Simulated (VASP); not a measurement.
Here is a VASP 6.6.1 calculation.

Contents of INCAR:

```
ALGO     = Normal         # electronic algorithm
EDIFF    = 1E-6           # SCF threshold, eV
ENCUT    = 520            # plane-wave cutoff, eV
GGA      = PS             # functional
ISIF     = 2              # what is computed and relaxed
ISMEAR   = 0              # smearing method
LASPH    = T              # aspherical terms in the spheres
LCHARG   = F              # write CHGCAR
LREAL    = F              # projectors in reciprocal space
LWAVE    = F              # write WAVECAR
NBANDS   = 15             # bands
NELM     = 60             # most SCF steps
PREC     = Accurate       # precision mode
SIGMA    = 0.15           # smearing width, eV
```

Contents of KPOINTS:

```
k-points
0
Gamma
  18 18 18
```

POSCAR

```
TaN
1.0
   -0.2187443640      2.1874436400      2.2165366404
    1.9686992760      0.0000000000      1.9977922764
    2.1874436400      2.1874436400     -0.2187443640
Ta N
1 1
Direct
    0.5000000000      0.5000000000      0.5000000000
    0.0000000000      0.0000000000      0.0000000000
```

Potentials or basis: VASP PAW PBE potentials, release 64 (Ta_pv, N).

Run with:

```sh
$ cat potpaw_PBE.64/Ta_pv/POTCAR potpaw_PBE.64/N/POTCAR > POTCAR
$ mpirun -np 1 vasp_std > vasp.out
```

Problem. What does it give for the pressure?

Solution. 1.1 GPa.

Problem. Estimate the band gap on the k mesh.

Solution. Zero (bands 8 and 9 overlap by 4.05 eV).

Stress tensor (GPa, compression positive):
```
 8.31  0.00  7.55
 0.00 -5.85  0.00
 7.55  0.00  0.79
```

Caveat: the cell differs from its parent crystal (engineering shear strain xz -0.2000, normal strain along z +0.0133); the stress differs along the axes, from -6 to 8 GPa; the PAW data sets were made with another functional, which shifts forces and pressure a little; spin-orbit coupling is left out, which moves the levels of the heavy elements.

Time and hardware: the PBEsol single point behind this (2 atoms in its input) took 2.7 min of wall time on one MPI rank of Intel Xeon Platinum 8488C (Sapphire Rapids). The host was shared with other jobs, which can slow a run.
